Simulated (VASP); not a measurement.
Cu: single point with PBEsol

The system is Cu.

```
CELL_PARAMETERS angstrom
2.51968 0.00000 0.00000
-1.25984 2.18211 0.00000
0.00000 0.00000 6.17194
ATOMIC_POSITIONS crystal
Cu 0.00000 0.00000 0.00000
Cu 0.33333 0.66667 0.33333
Cu 0.66667 0.33333 0.66667
```

- Program: VASP 6.6.1
- Task: single point
- Functional: PBEsol
- Potentials or basis: VASP PAW PBE potentials, release 64 (Cu_sv_GW)
- Cutoff: 820 eV
- k mesh: 18 × 18 × 6
- Occupations: gaussian, width 0.1 eV
- Spin: no spin polarisation

The pressure is -1.3 GPa. The band gap on the k mesh is zero (an odd number of electrons rules out a gap without spin polarisation).

Levels at points of the mesh, in eV from the Fermi level:
```csv
k point,band 26,band 27,band 28,band 29,band 30,band 31,band 32,band 33
"(0.00, 0.00, 0.00)",-2.23,-1.91,-1.91,-1.91,-1.91,8.85,8.85,22.15
"(0.50, 0.00, 0.00)",-1.46,-1.46,0.47,0.47,1.37,5.19,5.19,7.40
"(0.00, 0.00, 0.50)",-2.26,-2.26,-1.62,-1.62,-1.22,3.96,17.03,17.03
"(0.50, 0.00, 0.50)",-1.54,-1.54,-1.22,1.21,1.21,3.96,9.15,9.15
```

It took 7 min on 1 thread of Intel(R) Xeon(R) Platinum 8259CL CPU @ 2.50GHz (Skylake/Cascade Lake), on a shared host, peak memory 0.5 GiB.

Caveat: the PAW data sets were made with another functional, which shifts forces and pressure a little.
